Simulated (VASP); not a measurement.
CdTe, 2 atoms in the cell. The structure is orthorhombic, space group Imm2 (No. 44). Conventional cell: a = 4.508 Å, b = 4.669 Å, c = 6.489 Å, α = 90.00°, β = 90.00°, γ = 90.00°. Cd (site symmetry mm2) has 4 Te at 2.78 to 2.84 Å within 3.7 Å. Within 3.7 Å of Te (site symmetry mm2) lie 4 Cd at 2.78 to 2.84 Å.  This cell differs from its parent crystal: strain +0.0350 x Voigt [0, 0, 0, 1, 0, 0].

- Program: VASP 6.6.1
- Task: single point
- Functional: PBEsol
- Potentials or basis: VASP PAW PBE potentials, release 64 (Cd, Te)
- Cutoff: 500 eV
- k mesh: 8 × 8 × 8
- Occupations: gaussian, width 0.05 eV
- Spin: no spin polarisation
- Dipole correction: no
- Further INCAR settings: ALGO = Normal; EDIFF = 1e-06; NBANDS = 16

Potentials or basis: VASP PAW PBE potentials, release 64 (Cd, Te).

Launch:

```sh
$ cat potpaw_PBE.64/Cd/POTCAR potpaw_PBE.64/Te/POTCAR > POTCAR
$ mpirun -np 1 vasp_std > vasp.out
```

Hardware: 1 thread of AMD EPYC 9R45 (Zen 5) (shared host).

Problem. Estimate the wall time of this run.

Solution. Wall time 100 s on 1 thread of AMD EPYC 9R45 (Zen 5), with other jobs on the host, peak memory 0.23 GiB. Counts: scf iterations 13, k points 95.
